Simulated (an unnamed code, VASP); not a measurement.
## MgGe2 in VASP and in the unnamed code

```
CELL_PARAMETERS angstrom
1.99113 1.14958 4.70820
-1.99113 1.14958 4.70820
0.00000 -2.29916 4.70820
ATOMIC_POSITIONS crystal
Mg 0.00000 0.00000 0.00000
Ge 0.79180 0.79180 0.79180
Ge 0.20820 0.20820 0.20820
```

Alike in both runs: functional PBE; k mesh 6 × 6 × 6; occupations gaussian, width 0.1 eV; no spin polarisation.

The unnamed code relaxed the structure, and its values are those at the end. VASP's run is a single point on that final structure, the one shown.

|  | VASP | unnamed code |
| --- | --- | --- |
| version | VASP 6.6.1 | unnamed code |
| potentials or method | VASP PAW PBE potentials, release 64 (Mg, Ge_d), cutoff 520 eV | scalar-relativistic, plane waves, PAW |
| valence electrons in the cell | 30 | 38 |

```tsv
	VASP	unnamed code	unnamed code less VASP
gap on the k mesh at the Fermi level (eV)	none	none	-
pressure (GPa)	0.1	0.2	+0.09
rms of the force components (eV/Å)	0.028	0.023	-0.0048
```

A gap of «none» marks a metal or a gap that the smearing closes. VASP's potentials hold 30 valence electrons a cell and the unnamed code's 38, so a difference there can come from the potentials and not from the codes.
